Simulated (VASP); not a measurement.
**AlP: single point with PBEsol**

AlP:

```xyz
2
Lattice="0.0000 2.5890 2.5890 2.5890 0.0000 2.5890 2.5890 2.5890 0.0000" Properties=species:S:1:pos:R:3 pbc="T T T"
Al    0.0000    0.0000    0.0000
P     3.8836    3.8836    3.8836
```

```json
{
 "Program": "VASP 6.6.1",
 "Task": "single point",
 "Functional": "PBEsol",
 "Potentials or basis": "VASP PAW PBE potentials, release 64 (Al, P)",
 "Cutoff": "500 eV",
 "k mesh": "10 × 10 × 10",
 "Occupations": "gaussian, width 0.01 eV",
 "Spin": "no spin polarisation",
 "Dipole correction": "no",
 "Further INCAR settings": "ALGO = Normal; EDIFF = 1e-06; NBANDS = 11"
}
```

```json
{
 "Pressure": "20.1 GPa",
 "Band gap on the k mesh": "1.08 eV (least direct gap 3.55 eV)"
}
```

Levels at points of the mesh, in eV from the valence-band top:
```tsv
k point	band 1	band 2	band 3	band 4	band 5	band 6	band 7	band 8
(0.00, 0.00, 0.00)	-12.52	0.00	0.00	0.00	4.58	4.72	4.72	4.72
(0.50, 0.00, 0.00)	-10.40	-6.36	-0.86	-0.86	3.33	4.75	4.75	8.47
(0.50, 0.50, 0.00)	-9.55	-5.93	-2.47	-2.47	1.08	2.27	12.30	12.30
```

Run time: 14 s on 1 thread of Intel(R) Xeon(R) Platinum 8488C (Sapphire Rapids), on a shared host, peak memory 0.16 GiB.

Caveat: the cell stands under pressure; the PAW data sets were made with another functional, which shifts forces and pressure a little. A k mesh can miss the band edges.
